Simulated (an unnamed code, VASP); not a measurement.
**Sb2As3: VASP beside the unnamed code**

INCAR

```
ALGO = Normal
EDIFF = 1E-7
ENCUT = 520
GGA = PE
ISIF = 2
ISMEAR = 0
LASPH = T
LCHARG = F
LREAL = F
LWAVE = F
NBANDS = 36
NELM = 80
PREC = Accurate
SIGMA = 0.1
```

Contents of KPOINTS:

```
k-points
0
Gamma
  3 3 3
```

Contents of POSCAR:

```
Sb2As3
1.0
    3.3663455540      1.9435605118      6.1272544344
   -3.3663455540      1.9435605118      6.1272544344
    0.0000000000     -3.8871210236      6.1272544344
Sb As
4 6
Direct
    0.8521800000      0.8521800000      0.8521800000
    0.6478200000      0.6478200000      0.6478200000
    0.1478200000      0.1478200000      0.1478200000
    0.3521800000      0.3521800000      0.3521800000
    0.0562500000      0.4437500000      0.7500000000
    0.7500000000      0.0562500000      0.4437500000
    0.4437500000      0.7500000000      0.0562500000
    0.9437500000      0.5562500000      0.2500000000
    0.2500000000      0.9437500000      0.5562500000
    0.5562500000      0.2500000000      0.9437500000
```

Input for the unnamed code:

```yaml
crystal:
  lattice:
    - [3.366345554, 1.9435605118, 6.1272544344]
    - [-3.366345554, 1.9435605118, 6.1272544344]
    - [0.0, -3.8871210236, 6.1272544344]
  atoms:
    - { symbol: Sb, position: [0.85218, 0.85218, 0.85218] }
    - { symbol: Sb, position: [0.64782, 0.64782, 0.64782] }
    - { symbol: Sb, position: [0.14782, 0.14782, 0.14782] }
    - { symbol: Sb, position: [0.35218, 0.35218, 0.35218] }
    - { symbol: As, position: [0.05625, 0.44375, 0.75] }
    - { symbol: As, position: [0.75, 0.05625, 0.44375] }
    - { symbol: As, position: [0.44375, 0.75, 0.05625] }
    - { symbol: As, position: [0.94375, 0.55625, 0.25] }
    - { symbol: As, position: [0.25, 0.94375, 0.55625] }
    - { symbol: As, position: [0.55625, 0.25, 0.94375] }
basis:
  ecutwfc: 420
kpoints:
  mp_grid: { grid: [3, 3, 3] }
hamiltonian:
  xc: pbe
scf:
  occupations: { method: gaussian, width: 0.1 }
  lower_state_search: "off"
output:
  forces: true
  stress: true
  eigenvalues: true
```

Alike in both runs: task single point; functional PBE; k mesh 3 × 3 × 3; occupations gaussian, width 0.1 eV; no spin polarisation.

|  | VASP | unnamed code |
| --- | --- | --- |
| version | VASP 6.6.1 | unnamed code |
| potentials or method | VASP PAW PBE potentials, release 64 (Sb, As) | scalar-relativistic, plane waves, PAW |
| plane-wave cutoff (eV) | 520 | 420 |
| valence electrons in the cell | 50 | 150 |

|  | VASP | unnamed code | unnamed code less VASP |
| --- | --- | --- | --- |
| gap on the k mesh at the Fermi level (eV) | none | none | - |
| pressure (GPa) | 10.3 | 10.0 | -0.22 |
| traceless stress, the component that is largest in VASP (GPa) | -1.67 | -1.62 | +0.047 |
| rms of the force components (eV/Å) | 0.262 | 0.253 | -0.0094 |

Atom by atom the forces differ by 0.010 eV/Å (rms over components). A gap of «none» marks a metal or a gap that the smearing closes. VASP's potentials hold 50 valence electrons a cell and the unnamed code's 150, so a difference there can come from the potentials and not from the codes.

The k mesh is coarse, so the values compare programs but aren't converged. Neither program's run includes spin-orbit coupling.

How long it took:

|  | VASP | unnamed code |
| --- | --- | --- |
| wall time | not given | 10 s |
| run on | 1 core | 1 thread |
| processor | AMD EPYC 9R45 (Zen 5) | Intel Xeon Platinum 8259CL (Skylake/Cascade Lake) |
| launch command | `mpirun -np 1 vasp_std > vasp.out` | `dft run input.yaml --threads 1 --pin off --max-ram 2560MiB --backend cpu --events-out ev --progress --plain --runs-dir out` |

Each run was timed once on a host shared with other jobs, which can slow it. A time includes anything else that the run computed. The unnamed code was a development build.
